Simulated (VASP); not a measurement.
# Al4Co4H in VASP: relaxation of the atoms with PBEsol

Aim: the relaxation of the atoms of Al4Co4H with PBEsol.

Program: VASP 6.6.1. These are calculated values, not measurements. Logs are shortened: lines on timing, memory, paths and dates and some standing lists are left out, and cuts for length are marked.

### 1 The cell of the first run

The cell holds a slab with vacuum, 9 atoms: a = 2.823 Å, b = 3.992 Å, c = 24.988 Å, α = 90.00°, β = 90.00°, γ = 90.00°.

### 2 Relaxation of the atoms, PBEsol

INCAR reads:

```
SYSTEM = Al4Co4H
ALGO = Fast ; DIPOL = 0.5 0.5 0.477
EDIFF = 1E-7 ; EDIFFG = -0.03
ENCUT = 520 ; GGA = PS
IBRION = 2 ; IDIPOL = 3
ISIF = 2 ; ISMEAR = 0
KPAR = 4 ; LASPH = .TRUE.
LCHARG = .FALSE. ; LDIPOL = .TRUE.
LREAL = .FALSE. ; LWAVE = .FALSE.
NELM = 100 ; NSW = 90
PREC = Accurate ; SIGMA = 0.1
```

KPOINTS reads:

```
k-points
0
G
  10 7 1
  0 0 0
```

POSCAR reads:

```
Al4Co4H
1.0
    2.8225855360      0.0000000000      0.0000000000
    0.0000000000      3.9917387460      0.0000000000
    0.0000000000      0.0000000000     24.9876081190
Al Co H
4 4 1
Selective dynamics
Direct
    0.0000000000      0.5000000000      0.3401686131  F F F
    0.0000000000      0.0000000000      0.4200429798  F F F
    0.0000000000      0.5000000000      0.4998635796  T T T
    0.0000000000      0.0000000000      0.5836987154  T T T
    0.5000000000      0.0000000000      0.3401686131  F F F
    0.5000000000      0.5000000000      0.4200429798  F F F
    0.5000000000      0.0000000000      0.4991833069  T T T
    0.5000000000      0.5000000000      0.5762740570  T T T
    0.5000000000      0.1666666667      0.6101118077  T T T
```

Potentials or basis: VASP PAW PBE potentials, release 64 (Al, Co, H).

Launch:

```
cat potpaw_PBE.64/Al/POTCAR potpaw_PBE.64/Co/POTCAR potpaw_PBE.64/H/POTCAR > POTCAR
mpirun -np 4 vasp_std > vasp.out
```

OUTCAR:

```text
SYSTEM = Al4Co4H
   EDIFF = 1E-7
   EDIFFG = -0.03
   ENCUT = 520
   GGA = PS
   IBRION = 2
   ISIF = 2
   ISMEAR = 0
   LASPH = .TRUE.
   LREAL = .FALSE.
   NELM = 100
   NSW = 90
   PREC = Accurate

 ion  position               nearest neighbor table
   1  0.000  0.500  0.340-   5 2.44   5 2.44   5 2.44   5 2.44   6 2.44   6 2.44   2 2.82   2 2.82

   2  0.000  0.000  0.420-   7 2.43   7 2.43   6 2.44   6 2.44   6 2.44   6 2.44   5 2.44   5 2.44
                             3 2.82   3 2.82   1 2.82   1 2.82
   3  0.000  0.500  0.500-   8 2.37   8 2.37   6 2.44   6 2.44   7 2.44   7 2.44   7 2.44   7 2.44
                             2 2.82   2 2.82   4 2.89   4 2.89
   4  0.000  0.000  0.584-   9 1.69   9 1.69   8 2.45   8 2.45   8 2.45   8 2.45   7 2.54   7 2.54
                             3 2.89   3 2.89
   5  0.500  0.000  0.340-   1 2.44   1 2.44   1 2.44   1 2.44   2 2.44   2 2.44   6 2.82   6 2.82

   6  0.500  0.500  0.420-   3 2.44   3 2.44   2 2.44   2 2.44   2 2.44   2 2.44   1 2.44   1 2.44
                             7 2.81   7 2.81   5 2.82   5 2.82
   7  0.500  0.000  0.499-   2 2.43   2 2.43   3 2.44   3 2.44   3 2.44   3 2.44   4 2.54   4 2.54
                             8 2.77   8 2.77   6 2.81   6 2.81
   8  0.500  0.500  0.576-   9 1.58   3 2.37   3 2.37   4 2.45   4 2.45   4 2.45   4 2.45   7 2.77
                             7 2.77
   9  0.500  0.167  0.610-   8 1.58   4 1.69   4 1.69

  LATTYP: Found a simple orthorhombic cell.
 ALAT       =     2.8225855360
 B/A-ratio  =     1.4142135624
 C/A-ratio  =     8.8527372511

  Lattice vectors:

 A1 = (   2.8225855360,   0.0000000000,   0.0000000000)
 A2 = (   0.0000000000,   3.9917387460,   0.0000000000)
 A3 = (   0.0000000000,   0.0000000000,  24.9876081190)

Analysis of symmetry for initial positions (statically):
=====================================================================
 Subroutine PRICEL returns:
 Original cell was already a primitive cell.

 Routine SETGRP: Setting up the symmetry group for a
 simple orthorhombic supercell.

 Subroutine GETGRP returns: Found  2 space group operations
 (whereof  2 operations were pure point group operations)
 out of a pool of  8 trial point group operations.

The static configuration has the point symmetry C_1h.

Analysis of symmetry for dynamics (positions and initial velocities):
=====================================================================
 Subroutine PRICEL returns:
 Original cell was already a primitive cell.

 Routine SETGRP: Setting up the symmetry group for a
 simple orthorhombic supercell.

 Subroutine GETGRP returns: Found  2 space group operations
 (whereof  2 operations were pure point group operations)
 out of a pool of  8 trial point group operations.

The dynamic configuration has the point symmetry C_1h.

Analysis of constrained symmetry for selective dynamics:
=====================================================================
 Subroutine PRICEL returns:
 Original cell was already a primitive cell.

 Routine SETGRP: Setting up the symmetry group for a
 simple orthorhombic supercell.

 Subroutine GETGRP returns: Found  2 space group operations
 (whereof  2 operations were pure point group operations)
 out of a pool of  8 trial point group operations.

The constrained configuration has the point symmetry C_1h.

 Subroutine INISYM returns: Found  2 space group operations
 (whereof  2 operations are pure point group operations),
 and found     1 'primitive' translations

----------------------------------------------------------------------------------------

                                     Primitive cell

  volume of cell :     281.5360

  direct lattice vectors                    reciprocal lattice vectors
     2.822585536  0.000000000  0.000000000     0.354285100  0.000000000  0.000000000
     0.000000000  3.991738746  0.000000000     0.000000000  0.250517397  0.000000000
     0.000000000  0.000000000 24.987608119     0.000000000  0.000000000  0.040019837

  length of vectors
     2.822585536  3.991738746 24.987608119     0.354285100  0.250517397  0.040019837

  position of ions in fractional coordinates (direct lattice)
     0.000000000  0.500000000  0.340168613
     0.000000000  0.000000000  0.420042980
     0.000000000  0.500000000  0.499863580
     0.000000000  0.000000000  0.583698715
     0.500000000  0.000000000  0.340168613
     0.500000000  0.500000000  0.420042980
     0.500000000  0.000000000  0.499183307
     0.500000000  0.500000000  0.576274057
     0.500000000  0.166666667  0.610111808

  ion indices of the primitive-cell ions
   primitive index   ion index
                 1           1
                 2           2
                 3           3
                 4           4
                 5           5
                 6           6
                 7           7
                 8           8
                 9           9

----------------------------------------------------------------------------------------

 KPOINTS: k-points

Automatic generation of k-mesh.
 Grid dimensions read from file:
 generate k-points for:   10    7    1

 Generating k-lattice:

  Cartesian coordinates                     Fractional coordinates (reciprocal lattice)
     0.035428510  0.000000000  0.000000000     0.100000000  0.000000000  0.000000000
     0.000000000  0.035788200  0.000000000     0.000000000  0.142857143  0.000000000
     0.000000000  0.000000000  0.040019837     0.000000000  0.000000000  1.000000000

  Length of vectors
     0.035428510  0.035788200  0.040019837

  Shift w.r.t. Gamma in fractional coordinates (k-lattice)
     0.000000000  0.000000000  0.000000000

 Subroutine IBZKPT returns following result:
 ===========================================

 Found     24 irreducible k-points:

 Following reciprocal coordinates:
            Coordinates               Weight
  0.000000  0.000000  0.000000      1.000000
  0.100000  0.000000  0.000000      2.000000
  0.200000  0.000000  0.000000      2.000000
  0.300000  0.000000  0.000000      2.000000
  0.400000  0.000000  0.000000      2.000000
  0.500000  0.000000  0.000000      1.000000
[... 16 lines left out ...]
  0.400000  0.428571  0.000000      4.000000
  0.500000  0.428571  0.000000      2.000000
   k-points           NKPTS =     24   k-points in BZ     NKDIM =     24   number of bands    NBANDS=     29
   number of dos      NEDOS =    301   number of ions     NIONS =      9
   total plane-waves  NPLWV = 138240
   dimension x,y,z NGX =    24 NGY =   30 NGZ =  192
   dimension x,y,z NGXF=    48 NGYF=   60 NGZF=  384
   ions per type =               4   4   1
   NGX,Y,Z   is equivalent  to a cutoff of  14.14, 12.49, 12.77 a.u.
   NGXF,Y,Z  is equivalent  to a cutoff of  28.27, 24.99, 25.55 a.u.
 SYSTEM =  Al4Co4H
   PREC   = accura    normal or accurate (medium, high low for compatibility)
   ISTART =      0    job   : 0-new  1-cont  2-samecut
   ICHARG =      2    charge: 1-file 2-atom 10-const
   ISPIN  =      1    spin polarized calculation?
   LNONCOLLINEAR =      F non collinear calculations
   LSORBIT =      F    spin-orbit coupling
   LASPH  =      T    aspherical Exc in radial PAW
   ENCUT  =  520.0 eV  38.22 Ry    6.18 a.u.   5.25  7.42 46.46*2*pi/ulx,y,z
   NELM   =    100;   NELMIN=  2; NELMDL= -5     # of ELM steps
   EDIFF  = 0.1E-06   stopping-criterion for ELM
   LREAL  =      F    real-space projection
   EDIFFG = -.3E-01   stopping-criterion for IOM
   NSW    =     90    number of steps for IOM
   IBRION =      2    ionic relax: 0-MD 1-quasi-New 2-CG
   NFREE  =      1    steps in history (QN), initial steepest desc. (CG)
   ISIF   =      2    stress and relaxation
   ISYM   =      2    0-nonsym 1-usesym 2-fastsym
   POTIM  = 0.5000    time-step for ionic-motion
   TEBEG  =    0.0;   TEEND  =   0.0 temperature during run
   PSTRESS=    0.0 pullay stress
   NELECT =      49.0000    total number of electrons
   NUPDOWN=      -1.0000    fix difference up-down
   EMIN   =  10.00;   EMAX   =-10.00  energy-range for DOS
   EFERMI =   0.00;   METHOD = LEGACY
   ISMEAR =     0;   SIGMA  =   0.10  broadening in eV -4-tet -1-fermi 0-gaus
   EFERMI_NEDOS =   21; number of points for ismear=-14 and -15
   IALGO  =     68    algorithm
   IMIX   =      4    mixing-type and parameters
     AMIX     =   0.40;   BMIX     =  1.00
     AMIX_MAG =   1.60;   BMIX_MAG =  1.00
  volume/ion in A,a.u.               =      31.28       211.10
  Fermi-wavevector in a.u.,A,eV,Ry     =   0.914034  1.727273 11.367092  0.835458
  Thomas-Fermi vector in A             =   2.038614
   LORBIT       =      0    0 simple, 1 ext, 2 COOP (PROOUT), +10 PAW based schemes
   GGA     = PS    functional components
   LHFCALC =     F    Hartree Fock is set to
   AEXX    =    0.0000 exact exchange contribution
   IVDW    =     0    specifies the selected vdW correction
   LEPSILON=     F    determine dielectric tensor
   LRPA    =     F    only Hartree local field effects (RPA)
 conjugate gradient relaxation of ions
 non-spin polarized calculation
 RMM-DIIS sequential band-by-band and
 Gauss-broadening in eV      SIGMA  =   0.10
  energy-cutoff  :      520.00
  volume of cell :      281.54
 maximum number of plane-waves:      7624
 NGX is ok and might be reduce to    24
   NGX = 11   NGY = 15   NGZ = 93

--------------------------------------- Ionic step        1  -------------------------------------------

 number of electron      48.9999970 magnetization

 Free energy of the ion-electron system (eV)
  ---------------------------------------------------
  ext. energy  EPLUGINS =         0.00000000
  ---------------------------------------------------
  free energy    TOTEN  =       -52.25061398 eV

  energy without entropy =      -52.21930993  energy(sigma->0) =      -52.23496196

------------------------ aborting loop because EDIFF is reached ----------------------------------------

  FORCE on cell =-STRESS in cart. coord.  units (eV):
  Direction    XX          YY          ZZ          XY          YZ          ZX
  --------------------------------------------------------------------------------------
  -------------------------------------------------------------------------------------
  Total       -2.1742535     -2.2681607      1.0140993      0.0000000      1.3133467      0.0000000
  in kB      -12.3733370    -12.9077483      5.7710810      0.0000000      7.4740511      0.0000000
  external PRESSURE =      -6.5033348 kB  Pullay stress =       0.0000000 kB
[... 110 lines left out ...]
  FREE ENERGIE OF THE ION-ELECTRON SYSTEM (eV)
  ---------------------------------------------------
  free  energy   TOTEN  =       -52.5484112787 eV

  energy  without entropy=      -52.5184296255  energy(sigma->0) =      -52.53342045

 dipolmoment           0.000000      0.000000      0.001358 electrons x Angstroem

[... ionic steps 4 to 25 ...]

--------------------------------------- Ionic step       26  -------------------------------------------

 number of electron      48.9999975 magnetization

------------------------ aborting loop because EDIFF is reached ----------------------------------------

 vacuum level on the upper side and lower side of the slab       (xc-potential included)        -0.043         0.009

  FORCE on cell =-STRESS in cart. coord.  units (eV):
  Direction    XX          YY          ZZ          XY          YZ          ZX
  --------------------------------------------------------------------------------------
  -------------------------------------------------------------------------------------
  Total       -4.5989563     -3.6391622     -0.1954484      0.0000000      0.0756921      0.0000000
  in kB      -26.1719426    -20.7099042     -1.1122661      0.0000000      0.4307517      0.0000000
  external PRESSURE =     -15.9980376 kB  Pullay stress =       0.0000000 kB
[... 73 lines left out ...]
--------------------------------------- Ionic step       28  -------------------------------------------

 number of electron      48.9999976 magnetization

 dipolmoment           0.000000      0.000000     -0.003375 electrons x Angstroem

 Free energy of the ion-electron system (eV)
  ---------------------------------------------------
  ext. energy  EPLUGINS =         0.00000000
  ---------------------------------------------------
  free energy    TOTEN  =       -52.72033094 eV

  energy without entropy =      -52.69500936  energy(sigma->0) =      -52.70767015

 E-fermi :   0.1237     XC(G=0):  -4.9041

 val. band max:        0.1070024058   @ k =   0.5000   0.4286   0.0000
 cond. band min:       0.1315985483   @ k =   0.1000   0.1429   0.0000
 fundamental gap:      0.0245961425
 Fermi energy:         0.1236968362

 k-point     1 :       0.0000    0.0000    0.0000
  band No.  band energies     occupation
      1     -10.3392      2.00000
      2      -9.0557      2.00000
      3      -7.3370      2.00000
      4      -5.4951      2.00000
      5      -3.9572      2.00000
      6      -2.8912      2.00000
[... 757 lines left out ...]
     28       0.6420      0.00000
     29       1.4547      0.00000

------------------------ aborting loop because EDIFF is reached ----------------------------------------

 vacuum level on the upper side and lower side of the slab       (xc-potential included)        -0.077        -0.037

  FORCE on cell =-STRESS in cart. coord.  units (eV):
  Direction    XX          YY          ZZ          XY          YZ          ZX
  --------------------------------------------------------------------------------------
  -------------------------------------------------------------------------------------
  Total       -4.5856920     -3.6012644     -0.1361202      0.0000000      0.0250039      0.0000000
  in kB      -26.0964575    -20.4942334     -0.7746389      0.0000000      0.1422932      0.0000000
  external PRESSURE =     -15.7884433 kB  Pullay stress =       0.0000000 kB
[... 24 lines left out ...]
  FREE ENERGIE OF THE ION-ELECTRON SYSTEM (eV)
  ---------------------------------------------------
  free  energy   TOTEN  =       -52.7203309413 eV

  energy  without entropy=      -52.6950093612  energy(sigma->0) =      -52.70767015

 reached required accuracy - stopping structural energy minimisation

 vacuum level on the upper side and lower side of the slab         4.992         5.032
```

It took 42 min on 4 MPI ranks of Oxide Virtual Turin-like, shared host; peak memory 0.49 GiB.

Results:

* Free energy: -52.7203 eV
* Energy gained by relaxing: 52.2 meV/atom
* Ionic steps: 28
* Band gap on the k mesh: zero (an odd number of electrons rules out a gap without spin polarisation)

The path:
```
step  energy change (eV)  largest force on free atoms (eV/Å)  pressure (GPa)
   1              0.0000                              1.7989           -0.65
   2             -0.1975                              1.2213           -0.70
   3             -0.2978                              0.7818           -0.62
   4             -0.3676                              0.4482           -0.69
   5             -0.3793                              0.4979           -0.70
   6             -0.4037                              0.3023           -0.87
   7             -0.4051                              0.3715           -0.93
   8             -0.4252                              0.2399           -1.05
   9             -0.4355                              0.3967           -1.21
  10             -0.4492                              0.1140           -1.32
  11             -0.4498                              0.1375           -1.35
  12             -0.4530                              0.1251           -1.42
  13             -0.4538                              0.1967           -1.47
  14             -0.4561                              0.1364           -1.52
  15             -0.4580                              0.1874           -1.62
  16             -0.4604                              0.1031           -1.66
  17             -0.4619                              0.1523           -1.74
  18             -0.4639                              0.1045           -1.76
  19             -0.4641                              0.1098           -1.77
  20             -0.4655                              0.1051           -1.74
  21             -0.4656                              0.1500           -1.73
  22             -0.4667                              0.1098           -1.72
  23             -0.4680                              0.0909           -1.69
  24             -0.4681                              0.1017           -1.69
  25             -0.4690                              0.0699           -1.65
  26             -0.4695                              0.0442           -1.60
  27             -0.4697                              0.0428           -1.58
  28             -0.4697                              0.0266           -1.58
```

Final structure:
```xyz
9
Lattice="2.8226 0.0000 0.0000 0.0000 3.9917 0.0000 0.0000 0.0000 24.9876" Properties=species:S:1:pos:R:3 pbc="T T T"
Al    0.0000    1.9959    8.5000
Al    0.0000    0.0000   10.4959
Al    0.0000    1.9946   12.4844
Al    0.0000    0.0822   14.5977
Co    1.4113    0.0000    8.5000
Co    1.4113    1.9959   10.4959
Co    1.4113    3.9806   12.4853
Co    1.4113    2.0703   14.3970
H     1.4113    1.2522   15.6921
```

Caveat: the PAW data sets were made with another functional, which shifts forces and pressure a little; the run has no spin polarisation.

The gap in the log of VASP goes by the Fermi energy; the results here count the filled bands.